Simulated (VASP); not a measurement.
GaN2: single point with PBE

Crystal: GaN2.

```
CELL_PARAMETERS angstrom
3.40322 0.00000 0.00000
-1.70161 2.94728 0.00000
0.00000 0.00000 3.07603
ATOMIC_POSITIONS crystal
Ga 0.00000 0.00000 0.00000
N 0.66667 0.33333 0.50000
N 0.33333 0.66667 0.50000
```

```
Program             : VASP 6.6.1
Task                : single point
Functional          : PBE
Potentials or basis : VASP PAW PBE potentials, release 64 (Ga_d, N)
Cutoff              : 520 eV
k mesh              : 15 × 15 × 14
Occupations         : gaussian, width 0.1 eV
Spin                : no spin polarisation
```

```
Pressure               : 0.1 GPa
Band gap on the k mesh : zero (an odd number of electrons rules out a gap without spin polarisation)
```

Stress tensor (GPa, compression positive):
```
0.14 0.00 0.00
0.00 0.14 0.00
0.00 0.00 0.03
```

Levels at points of the mesh, in eV from the Fermi level:
```tsv
k point	band 9	band 10	band 11	band 12	band 13	band 14
(0.00, 0.00, 0.00)	-4.60	-3.94	-2.44	-0.53	-0.53	1.23
(0.00, 0.00, 0.50)	-4.39	-4.39	-0.09	0.72	0.72	3.96
```

Run time: 65 s on 1 thread of Intel(R) Xeon(R) Platinum 8488C (Sapphire Rapids), with other jobs on the host, peak memory 0.23 GiB.
